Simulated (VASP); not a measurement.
Set up this calculation in VASP 6.6.1, as the native input.

```yaml
Task: G0W0 quasiparticle levels
Functional: PBEsol
Potentials_or_basis: VASP PAW PBE potentials, release 64 (Si_GW)
Cutoff: 500 eV
k_mesh: 4 × 4 × 4
Occupations: gaussian, width 0.01 eV
Spin: no spin polarisation
Dipole_correction: no
GW_scheme: G0W0
GW_iterations: 1
Cutoff_of_the_response_function: 180
Frequency_points: 96
Empty_bands: 220
Further_INCAR_settings: ALGO = EVGW0; EDIFF = 1e-08; NBANDS = 224
```

Crystal: Si.

```xyz
2
Lattice="0.0000 2.7277 2.7081 2.7277 0.0000 2.7081 2.7277 2.7277 0.0000" Properties=species:S:1:pos:R:3 pbc="T T T"
Si    0.0000    0.0000    0.0000
Si    1.3638    1.3638    1.3541
```

The input as run:

POSCAR

```
Si
1.0
    0.0000000000      2.7276977521      2.7081195127
    2.7276977521      0.0000000000      2.7081195127
    2.7276977521      2.7276977521      0.0000000000
Si
2
Direct
    0.0000000000      0.0000000000      0.0000000000
    0.2500000000      0.2500000000      0.2500000000
```

INCAR.step1

```
SYSTEM = Si
PREC = Accurate
ENCUT = 500
EDIFF = 1E-8
ISMEAR = 0
SIGMA = 0.01
LREAL = .False.
LASPH = .True.
NELM = 80
ALGO = Normal
LWAVE = .True.
LCHARG = .False.
GGA = PS
```

INCAR.step2

```
SYSTEM = Si
PREC = Accurate
ENCUT = 500
EDIFF = 1E-8
ISMEAR = 0
SIGMA = 0.01
LREAL = .False.
LASPH = .True.
NELM = 1
ALGO = Exact
LWAVE = .True.
LCHARG = .False.
GGA = PS
NBANDS = 224
LOPTICS = .True.
ISTART = 1
```

INCAR.step3

```
SYSTEM = Si
PREC = Accurate
ENCUT = 500
EDIFF = 1E-8
ISMEAR = 0
SIGMA = 0.01
LREAL = .False.
LASPH = .True.
ALGO = EVGW0
LWAVE = .False.
LCHARG = .False.
GGA = PS
NELMGW = 1
NBANDS = 224
ENCUTGW = 180.0
NOMEGA = 96
PRECFOCK = Fast
ISTART = 1
NBANDSGW = 12
OMEGAMAX = 20
```

KPOINTS

```
regular mesh
0
Gamma
  4 4 4
  0 0 0
```

Potentials or basis: VASP PAW PBE potentials, release 64 (Si_GW).

Run with:

```sh
$ cat potpaw_PBE.64/Si_GW/POTCAR > POTCAR
$ cp INCAR.step1 INCAR
$ mpirun -np 1 vasp_std > vasp.out
$ cp INCAR.step2 INCAR
$ mpirun -np 1 vasp_std > vasp.out
$ cp INCAR.step3 INCAR
$ mpirun -np 1 vasp_std > vasp.out
```

It gave:

```yaml
Quasiparticle_gap: 1.12 eV
Least_direct_quasiparticle_gap: 3.13 eV
Band_gap_of_the_starting_levels_on_the_mesh: 0.51 eV
Least_direct_gap_of_the_starting_levels_on_the_mesh: 2.45 eV
```

Caveat: the k points lie up to 0.50 Å⁻¹ apart; bands, screening cutoff and mesh are small and nothing is extrapolated, so the quasiparticle values aren't converged.

Wall time 3.6 min on 1 thread of AMD EPYC 9R45 96-Core Processor (Zen 5), with other jobs on the host, peak memory 0.54 GiB.
